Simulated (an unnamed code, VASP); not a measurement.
# Two plane-wave programs on SiC

The input INCAR:

```
ALGO = Normal
EDIFF = 1E-6
ENCUT = 520
GGA = CA
ISIF = 2
ISMEAR = -1
LASPH = T
LCHARG = F
LREAL = F
LWAVE = F
NBANDS = 21
NELM = 80
PREC = Accurate
SIGMA = 0.02
```

File KPOINTS:

```
k-points
0
Gamma
  8 6 1
```

Contents of POSCAR:

```
SiC
1.0
    3.0609725613      0.0000000000      0.0000000000
    0.0000000000      4.3288689102      0.0000000000
    0.0000000000      0.0000000000     19.0610000000
Si C
3 3
Direct
    0.2500000000      0.0903230807      0.4300294461
    0.7500000000      0.6406847590      0.4999999930
    0.2500000000      0.0903230844      0.5699705667
    0.7500000000      0.8918217551      0.4193148911
    0.2500000000      0.3950255987      0.5000000044
    0.7500000000      0.8918217222      0.5806850986
```

Input for the unnamed code:

```yaml
crystal:
  lattice:
    - [3.0609725613, 0.0, 0.0]
    - [0.0, 4.3288689102, 0.0]
    - [0.0, 0.0, 19.061]
  atoms:
    - { symbol: Si, position: [0.25, 0.0903230807, 0.4300294461] }
    - { symbol: C, position: [0.75, 0.8918217551, 0.4193148911] }
    - { symbol: Si, position: [0.75, 0.640684759, 0.499999993] }
    - { symbol: C, position: [0.25, 0.3950255987, 0.5000000044] }
    - { symbol: Si, position: [0.25, 0.0903230844, 0.5699705667] }
    - { symbol: C, position: [0.75, 0.8918217222, 0.5806850986] }
kpoints:
  mp_grid: { grid: [8, 6, 1] }
scf:
  occupations: { method: fermi_dirac, width: 0.02 }
hamiltonian:
  xc: lda
  pseudopotentials: { kind: paw }
output:
  forces: true
  stress: true
  eigenvalues: true
  core_levels:
    shells: { Si: ["2p"] }
    counted_from: conduction_bottom
    add_spin: false
```

Alike in both runs: task single point; functional LDA; k mesh 8 × 6 × 1; occupations fermi-dirac, width 0.02 eV; no spin polarisation.

```csv
,VASP,unnamed code
version,VASP 6.6.1,unnamed code
potentials or method,"VASP PAW LDA potentials, release 64 (Si, C)","PAW with the unnamed code's default frozen-core files, scalar-relativistic"
plane-wave cutoff (eV),520,420
valence electrons in the cell,24,24
```

```tsv
	VASP	unnamed code	unnamed code less VASP
rms of the force components (eV/Å)	0.008	0.001	-0.0067
```

LDA's correlation is that of Perdew and Zunger in VASP and of Perdew and Wang (1992) in the unnamed code.

How long it took:

|  | unnamed code | VASP |
| --- | --- | --- |
| wall time | 18 s | not given |
| run on | 2 threads | 1 core |
| processor | Arm Neoverse V2 | AMD EPYC 9R45 (Zen 5) |
| launch command | `dft run input.yaml --threads 2 --pin off --max-ram 4096MiB --backend cpu --events-out ev --progress --plain --runs-dir out` | `mpirun -np 1 vasp_std > vasp.out` |

Each time is that of a single run on a shared host, so it is rough. A run may also have computed things that aren't shown. The unnamed code was a development build.
